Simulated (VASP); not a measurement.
# Ga16As11P5 (P1) in VASP: a series of runs

Runs on Ga16As11P5. Level: PBEsol. Tasks: single point.

All numbers are computed with VASP 6.6.1; they aren't measurements. Logs are shortened: lines on timing, memory, paths and dates and some standing lists are left out, and cuts for length are marked.

## (1) The cell of the first run

The typed cell holds 96 atoms: a = 11.794 Å, b = 13.659 Å, c = 12.994 Å, α = 90.00°, β = 90.00°, γ = 90.00°.

## (2) Single point, PBEsol

INCAR

```
SYSTEM = Ga16As11P5
PREC     = Accurate       ! precision mode
ENCUT    = 500            ! plane-wave cutoff, eV
EDIFF    = 1E-6           ! SCF threshold, eV
ISMEAR   = -1             ! smearing method
SIGMA    = 0.05           ! smearing width, eV
LREAL    = Auto         
LASPH    = .TRUE.         ! aspherical terms in the spheres
NELM     = 120            ! most SCF steps
ALGO     = Normal         ! electronic algorithm
ISIF     = 2              ! what is computed and relaxed
LWAVE    = .FALSE.        ! write WAVECAR
LCHARG   = .TRUE.         ! write CHGCAR
GGA      = PS             ! functional
LELF     = .TRUE.         ! ELF
LVHAR    = .TRUE.       
NBANDS   = 486            ! bands
ISYM     = -1           
GGA_COMPAT= .FALSE.      
KPAR     = 1
```

KPOINTS

```
explicit points
1
Reciprocal
  0.25000000   0.25000000   0.25000000 1
```

POSCAR

```
Ga16As11P5
1.0
   11.7944099064     -0.0000000025      0.0000000000
   -0.0000019982     13.6585674582      0.0000000000
    0.0000000000      0.0000000000     12.9936295532
Ga As P
48 33 15
Direct
    0.0014990000      0.1660880000      0.0003530000
    0.0049120000      0.1694670000      0.4958330000
    0.3326630000      0.1703930000      0.0001630000
    0.3338720000      0.1659900000      0.4954330000
    0.1715190000      0.4157750000      0.9999460000
    0.1693450000      0.4133380000      0.4964530000
    0.0003730000      0.6717100000      0.0030790000
    0.9983490000      0.6645600000      0.4991310000
    0.6667040000      0.1647400000      0.9992760000
    0.6622940000      0.1647630000      0.4970970000
    0.4949530000      0.4150610000      0.9977350000
    0.4938660000      0.4156330000      0.4987540000
    0.3341880000      0.6733100000      0.0028700000
    0.3323300000      0.6739200000      0.4996520000
    0.1679550000      0.9136490000      0.9981950000
    0.1703160000      0.9194450000      0.5034030000
    0.8345330000      0.4180260000      0.0011990000
    0.8384230000      0.4181810000      0.4959000000
    0.6664550000      0.6673440000      0.0006650000
    0.6710810000      0.6633920000      0.5020140000
    0.4954140000      0.9155980000      0.9996550000
    0.4957520000      0.9182800000      0.5024710000
    0.8378390000      0.9135940000      0.9965860000
    0.8352840000      0.9167420000      0.5060010000
    0.1666090000      0.0806620000      0.2555980000
    0.1668080000      0.0798230000      0.7470000000
    0.0011870000      0.3338700000      0.2546800000
    0.9993790000      0.3329270000      0.7491540000
    0.4986830000      0.0823040000      0.2551530000
    0.4993320000      0.0772880000      0.7475370000
    0.3324330000      0.3337630000      0.2555860000
    0.3330750000      0.3319010000      0.7546290000
    0.1668080000      0.5890240000      0.2454430000
    0.1666310000      0.5840170000      0.7512250000
    0.9997950000      0.8295570000      0.2500000000
    0.0010940000      0.8367700000      0.7517450000
    0.8336350000      0.0816890000      0.2498000000
    0.8329990000      0.0779970000      0.7463640000
    0.6654710000      0.3344960000      0.2492730000
    0.6664380000      0.3320340000      0.7482990000
    0.4945660000      0.5859930000      0.2485000000
    0.5035040000      0.5872800000      0.7480200000
    0.3325440000      0.8300000000      0.2555890000
    0.3325660000      0.8379620000      0.7526560000
    0.8376450000      0.5862230000      0.2537910000
    0.8291960000      0.5866090000      0.7491250000
    0.6664770000      0.8336590000      0.2520720000
    0.6657100000      0.8325140000      0.7437130000
    0.0017300000      0.1666820000      0.1890160000
    0.0000420000      0.1652940000      0.6841060000
    0.3323590000      0.1670480000      0.1893680000
    0.3342210000      0.1653590000      0.6845560000
    0.1675500000      0.4188290000      0.1881390000
    0.1678640000      0.4164000000      0.6858370000
    0.9993780000      0.6686810000      0.6872690000
    0.6658160000      0.1659880000      0.1876610000
    0.6657540000      0.1637660000      0.6851390000
    0.4972860000      0.4177660000      0.1861980000
    0.4988270000      0.4177850000      0.6873320000
    0.3334600000      0.6706300000      0.6875980000
    0.1673790000      0.9141590000      0.1872880000
    0.8349650000      0.4184710000      0.1893940000
    0.8331500000      0.4185420000      0.6846450000
    0.6671080000      0.6667550000      0.1887510000
    0.4980700000      0.9155470000      0.1885910000
    0.8342980000      0.9147450000      0.1850280000
    0.1678090000      0.0818370000      0.9356400000
    0.0016000000      0.3335190000      0.9371230000
    0.4975560000      0.0828520000      0.9358890000
    0.1679520000      0.5832390000      0.4345610000
    0.1677260000      0.5852780000      0.9399030000
    0.0019230000      0.8333980000      0.4385470000
    0.8342670000      0.0831890000      0.4376820000
    0.8346660000      0.0816030000      0.9350470000
    0.6654620000      0.3342020000      0.4369620000
    0.6662300000      0.3330860000      0.9369080000
    0.4978630000      0.5848310000      0.4371820000
    0.4982010000      0.5842490000      0.9369010000
    0.8341650000      0.5853240000      0.9372940000
    0.6661730000      0.8332740000      0.4409360000
    0.6651630000      0.8335090000      0.9333210000
    0.0001440000      0.6678710000      0.1870840000
    0.3326760000      0.6696610000      0.1869780000
    0.1672310000      0.9166650000      0.6877500000
    0.6673770000      0.6678620000      0.6852660000
    0.4989030000      0.9147580000      0.6862090000
    0.8340280000      0.9142400000      0.6886680000
    0.1680210000      0.0830590000      0.4385620000
    0.0026030000      0.3339610000      0.4371400000
    0.4977350000      0.0816170000      0.4380870000
    0.3325580000      0.3304020000      0.4375020000
    0.3323010000      0.3325830000      0.9372820000
    0.0027370000      0.8334150000      0.9360790000
    0.3321650000      0.8368720000      0.4389320000
    0.3323340000      0.8344280000      0.9364620000
    0.8349880000      0.5829490000      0.4372280000
```

Potentials or basis: VASP PAW PBE potentials, release 64 (Ga_d, As, P).

Started as:

```
$ cat potpaw_PBE.64/Ga_d/POTCAR potpaw_PBE.64/As/POTCAR potpaw_PBE.64/P/POTCAR > POTCAR
$ mpirun -np 4 vasp_std > vasp.out
```

OUTCAR:

```text
SYSTEM = Ga16As11P5
   PREC = Accurate
   ENCUT = 500
   EDIFF = 1E-6
   ISMEAR = -1
   LREAL = Auto
   LASPH = .TRUE.
   NELM = 120
   ISIF = 2
   GGA = PS
   ISYM = -1

 ion  position               nearest neighbor table
   1  0.001  0.166  0.000-  67 2.42  68 2.43  74 2.43  49 2.45
   2  0.005  0.169  0.496-  89 2.37  88 2.38  50 2.45  73 2.45
   3  0.333  0.170  0.000-  92 2.36  69 2.43  67 2.44  51 2.46
   4  0.334  0.166  0.495-  91 2.37  90 2.37  88 2.38  52 2.46
   5  0.172  0.416  1.000-  92 2.36  68 2.44  71 2.44  53 2.45
   6  0.169  0.413  0.496-  91 2.36  89 2.37  70 2.46  54 2.46
[... 88 lines left out ...]
  95  0.332  0.834  0.936-  15 2.36  13 2.36  21 2.37  44 2.39
  96  0.835  0.583  0.437-   8 2.37  18 2.38  20 2.38  45 2.38

IMPORTANT INFORMATION: All symmetrisations will be switched off!
NOSYMM: (Re-)initialisation of all symmetry stuff for point group C_1.

----------------------------------------------------------------------------------------

                                     Primitive cell

  volume of cell :    2093.2054

  direct lattice vectors                    reciprocal lattice vectors
    11.794409906 -0.000000003  0.000000000     0.084785929  0.000000012  0.000000000
    -0.000001998 13.658567458  0.000000000     0.000000000  0.073214120  0.000000000
     0.000000000  0.000000000 12.993629553     0.000000000  0.000000000  0.076960790

  length of vectors
    11.794409906 13.658567458 12.993629553     0.084785929  0.073214120  0.076960790

  position of ions in fractional coordinates (direct lattice)
     0.001499000  0.166088000  0.000353000
     0.004912000  0.169467000  0.495833000
     0.332663000  0.170393000  0.000163000
     0.333872000  0.165990000  0.495433000
     0.171519000  0.415775000  0.999946000
     0.169345000  0.413338000  0.496453000
[... 88 lines left out ...]
     0.332334000  0.834428000  0.936462000
     0.834988000  0.582949000  0.437228000

  ion indices of the primitive-cell ions
   primitive index   ion index
                 1           1
                 2           2
                 3           3
                 4           4
                 5           5
                 6           6
[... 88 lines left out ...]
                95          95
                96          96

----------------------------------------------------------------------------------------

 KPOINTS: explicit points

Read explicit list of k-points.

 Found      1 k-points:

 Following reciprocal coordinates:
            Coordinates               Weight
  0.250000  0.250000  0.250000      1.000000
   k-points           NKPTS =      1   k-points in BZ     NKDIM =      1   number of bands    NBANDS=    488
   number of dos      NEDOS =    301   number of ions     NIONS =     96
   total plane-waves  NPLWV = 864000
   dimension x,y,z NGX =    90 NGY =  100 NGZ =   96
   dimension x,y,z NGXF=   180 NGYF=  200 NGZF=  192
   ions per type =              48  33  15
   NGX,Y,Z   is equivalent  to a cutoff of  12.69, 12.17, 12.28 a.u.
   NGXF,Y,Z  is equivalent  to a cutoff of  25.37, 24.34, 24.57 a.u.
 SYSTEM =  Ga16As11P5
   PREC   = accura    normal or accurate (medium, high low for compatibility)
   ISTART =      0    job   : 0-new  1-cont  2-samecut
   ICHARG =      2    charge: 1-file 2-atom 10-const
   ISPIN  =      1    spin polarized calculation?
   LNONCOLLINEAR =      F non collinear calculations
   LSORBIT =      F    spin-orbit coupling
   LASPH  =      T    aspherical Exc in radial PAW
   ENCUT  =  500.0 eV  36.75 Ry    6.06 a.u.  21.50 24.90 23.69*2*pi/ulx,y,z
   NELM   =    120;   NELMIN=  2; NELMDL= -5     # of ELM steps
   EDIFF  = 0.1E-05   stopping-criterion for ELM
   LREAL  =      T    real-space projection
   EDIFFG = 0.1E-04   stopping-criterion for IOM
   NSW    =      0    number of steps for IOM
   IBRION =     -1    ionic relax: 0-MD 1-quasi-New 2-CG
   NFREE  =      0    steps in history (QN), initial steepest desc. (CG)
   ISIF   =      2    stress and relaxation
   ISYM   =     -1    0-nonsym 1-usesym 2-fastsym
[... 1 lines left out ...]
   TEBEG  =    0.0;   TEEND  =   0.0 temperature during run
   PSTRESS=    0.0 pullay stress
   NELECT =     864.0000    total number of electrons
   NUPDOWN=      -1.0000    fix difference up-down
   EMIN   =  10.00;   EMAX   =-10.00  energy-range for DOS
   EFERMI =   0.00;   METHOD = LEGACY
   ISMEAR =    -1;   SIGMA  =   0.05  broadening in eV -4-tet -1-fermi 0-gaus
   EFERMI_NEDOS =   21; number of points for ismear=-14 and -15
   IALGO  =     38    algorithm
   IMIX   =      4    mixing-type and parameters
     AMIX     =   0.40;   BMIX     =  1.00
     AMIX_MAG =   1.60;   BMIX_MAG =  1.00
  volume/ion in A,a.u.               =      21.80       147.14
  Fermi-wavevector in a.u.,A,eV,Ry     =   1.218921  2.303426 20.215097  1.485768
  Thomas-Fermi vector in A             =   2.354191
   LORBIT       =      0    0 simple, 1 ext, 2 COOP (PROOUT), +10 PAW based schemes
   GGA     = PS    functional components
   LHFCALC =     F    Hartree Fock is set to
   AEXX    =    0.0000 exact exchange contribution
   IVDW    =     0    specifies the selected vdW correction
   LEPSILON=     F    determine dielectric tensor
   LRPA    =     F    only Hartree local field effects (RPA)
 non-spin polarized calculation
  energy-cutoff  :      500.00
  volume of cell :     2093.21
 maximum number of plane-waves:     53147
 NGX is ok and might be reduce to    90

 number of electron     863.9999877 magnetization

 Free energy of the ion-electron system (eV)
  ---------------------------------------------------
  ext. energy  EPLUGINS =         0.00000000
  ---------------------------------------------------
  free energy    TOTEN  =      -447.67889424 eV

  energy without entropy =     -447.67888918  energy(sigma->0) =     -447.67889171

 E-fermi :   4.6085     XC(G=0):  -9.8529

 val. band max:        3.9454177014   @ k =   0.2500   0.2500   0.2500
 cond. band min:       5.2715324946   @ k =   0.2500   0.2500   0.2500
 fundamental gap:      1.3261147932
 Fermi energy:         4.6084742438

 k-point     1 :       0.2500    0.2500    0.2500
  band No.  band energies     occupation
      1     -10.8095      2.00000
      2     -10.8067      2.00000
      3     -10.8010      2.00000
      4     -10.7988      2.00000
      5     -10.7979      2.00000
      6     -10.7949      2.00000
[... 436 lines left out ...]
    443       6.0440      0.00000
    444       6.0597      0.00000
 [bands above 444 left out]

------------------------ aborting loop because EDIFF is reached ----------------------------------------

  FORCE on cell =-STRESS in cart. coord.  units (eV):
  Direction    XX          YY          ZZ          XY          YZ          ZX
  --------------------------------------------------------------------------------------
  -------------------------------------------------------------------------------------
  Total        1.4299038      0.3313856      0.5994290      0.5683873     -0.2020817      0.6501204
  in kB        1.0944742      0.2536486      0.4588138      0.4350540     -0.1546770      0.4976140
  external PRESSURE =       0.6023122 kB  Pullay stress =       0.0000000 kB

 VOLUME and BASIS-vectors are now :
 -----------------------------------------------------------------------------
  energy-cutoff  :      500.00
  volume of cell :     2093.21
      direct lattice vectors                 reciprocal lattice vectors
    11.794409906 -0.000000003  0.000000000     0.084785929  0.000000012  0.000000000
    -0.000001998 13.658567458  0.000000000     0.000000000  0.073214120  0.000000000
     0.000000000  0.000000000 12.993629553     0.000000000  0.000000000  0.076960790

 POSITION                                       TOTAL-FORCE (eV/Angst)
 -----------------------------------------------------------------------------------
      0.01768      2.26852      0.00459         0.004788     -0.015594     -0.002432
      0.05793      2.31468      6.44267         0.012566      0.000263     -0.007722
      3.92356      2.32732      0.00212         0.007713      0.003336     -0.010255
      3.93782      2.26719      6.43747        -0.007759     -0.003982     -0.018269
      2.02296      5.67889     12.99293         0.018871     -0.015964     -0.016048
      1.99732      5.64560      6.45073        -0.009062     -0.018880     -0.013800
[... 88 lines left out ...]
      3.91968     11.39709     12.16804         0.002295      0.005841      0.010322
      9.84819      7.96225      5.68118         0.000520      0.007396     -0.000721
 -----------------------------------------------------------------------------------
    total drift:                               -0.013985     -0.008774      0.008603

  FREE ENERGIE OF THE ION-ELECTRON SYSTEM (eV)
  ---------------------------------------------------
  free  energy   TOTEN  =      -447.6788942443 eV

  energy  without entropy=     -447.6788891791  energy(sigma->0) =     -447.67889171
```

Run time: 14 min. Hardware: 4 MPI ranks of Intel Xeon Platinum 8488C (Sapphire Rapids), shared host; peak memory 0.72 GiB.

Results:

```
Free energy            : -447.6789 eV
Pressure               : 0.1 GPa
Largest force          : 0.034 eV/Å
Band gap on the k mesh : 1.33 eV
```

Forces in eV/Å, atoms in the order of the input:
```
Ga   0.005 -0.016 -0.002
Ga   0.013  0.000 -0.008
Ga   0.008  0.003 -0.010
Ga  -0.008 -0.004 -0.018
Ga   0.019 -0.016 -0.016
Ga  -0.009 -0.019 -0.014
Ga   0.001 -0.001  0.008
Ga  -0.019 -0.017 -0.004
Ga   0.004 -0.014  0.005
Ga  -0.019 -0.017  0.000
Ga  -0.006 -0.021 -0.011
Ga  -0.018 -0.019 -0.002
Ga   0.004  0.003  0.007
Ga  -0.006  0.009  0.004
Ga   0.002 -0.029 -0.015
Ga   0.006  0.003  0.005
Ga   0.005 -0.013 -0.002
Ga   0.011 -0.004 -0.008
Ga   0.002 -0.016  0.001
Ga   0.006 -0.024  0.006
Ga  -0.013 -0.021 -0.011
Ga  -0.020 -0.004  0.007
Ga   0.013 -0.027 -0.016
Ga  -0.002 -0.009  0.019
Ga   0.006  0.010  0.016
Ga  -0.001 -0.017 -0.001
Ga  -0.001  0.011  0.021
Ga   0.005  0.015  0.003
Ga   0.001  0.009  0.020
Ga  -0.002  0.000 -0.003
Ga  -0.003  0.007  0.025
Ga  -0.002  0.015  0.019
Ga  -0.003  0.023 -0.016
Ga   0.001  0.019  0.001
Ga   0.004 -0.006 -0.001
Ga   0.000  0.024 -0.004
Ga   0.005  0.012 -0.004
Ga   0.004 -0.005 -0.006
Ga  -0.002  0.013  0.003
Ga   0.007  0.013 -0.006
Ga  -0.011  0.019 -0.007
Ga   0.015  0.025 -0.012
Ga   0.001 -0.005  0.011
Ga   0.007  0.027 -0.002
Ga   0.011  0.019  0.011
Ga  -0.011  0.025 -0.007
Ga   0.000  0.010 -0.001
Ga  -0.004  0.012 -0.013
As  -0.005 -0.005 -0.001
As  -0.003 -0.006 -0.005
As  -0.004 -0.003 -0.001
As   0.003 -0.004 -0.008
As  -0.001 -0.001  0.004
As   0.001 -0.008  0.001
As  -0.002 -0.004 -0.003
As  -0.005 -0.003  0.005
As  -0.001 -0.006 -0.005
As   0.006 -0.003  0.000
As  -0.002 -0.003  0.003
As  -0.001 -0.008 -0.004
As  -0.001 -0.010  0.004
As  -0.001 -0.004 -0.001
As  -0.005 -0.009  0.001
As   0.001  0.001  0.001
As   0.000 -0.007  0.003
As  -0.002 -0.008 -0.001
As  -0.009  0.006 -0.001
As  -0.004  0.002 -0.001
As   0.000  0.006 -0.005
As   0.002  0.002 -0.007
As  -0.002  0.005  0.012
As   0.005 -0.001 -0.002
As  -0.001 -0.005 -0.004
As  -0.007  0.006  0.004
As   0.002  0.000 -0.002
As  -0.002  0.004  0.001
As   0.008  0.009  0.000
As  -0.002  0.006  0.005
As   0.004  0.009  0.005
As   0.002  0.006 -0.003
As   0.002  0.011  0.005
P   -0.005 -0.003  0.003
P    0.004 -0.001  0.001
P   -0.001  0.006  0.009
P    0.001 -0.012 -0.001
P   -0.005 -0.005  0.005
P    0.002 -0.001  0.001
P    0.004  0.000 -0.001
P   -0.005  0.000  0.000
P    0.013  0.008 -0.005
P    0.007 -0.001 -0.006
P   -0.008  0.006  0.004
P   -0.004  0.005  0.011
P    0.007  0.003 -0.003
P    0.002  0.006  0.010
P    0.001  0.007 -0.001
```

Caveat: the PAW data sets were made with another functional, which shifts forces and pressure a little; a shifted mesh leaves out Γ, where band edges can lie. A k mesh can miss the band edges.

(Continued in part 2 of 2.)
